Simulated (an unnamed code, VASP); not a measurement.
# S in VASP and in the unnamed code

```
S
1.0
     3.41419    0.00000    0.00000
    -1.70710    2.95678    0.00000
     0.00000    0.00000    6.75885
S
4
Direct
  0.00000 0.00000 0.00000
  0.00000 0.00000 0.50000
  0.33333 0.66667 0.75000
  0.66667 0.33333 0.25000
```

Alike in both runs: functional r2SCAN; k mesh 6 × 6 × 4; occupations gaussian, width 0.1 eV; no spin polarisation.

The unnamed code relaxed the structure, and its values are those at the end. VASP's run is a single point on that final structure, the one shown.

|  | VASP | unnamed code |
| --- | --- | --- |
| version | VASP 6.6.1 | unnamed code |
| potentials or method | VASP PAW PBE potentials, release 64 (S) | scalar-relativistic, plane waves, PAW |
| plane-wave cutoff (eV) | 520 | 500 |
| valence electrons in the cell | 24 | 24 |

The unnamed code gave:

```
gap on the k mesh at the Fermi level (eV) : none
pressure (GPa)                            : 0.0
```

Question: Which values does VASP return?

Answer: gap on the k mesh at the Fermi level (eV): none; pressure (GPa): -0.3.

VASP's potentials were made for PBE, not for r2SCAN. A gap of «none» marks a metal or a gap that the smearing closes.
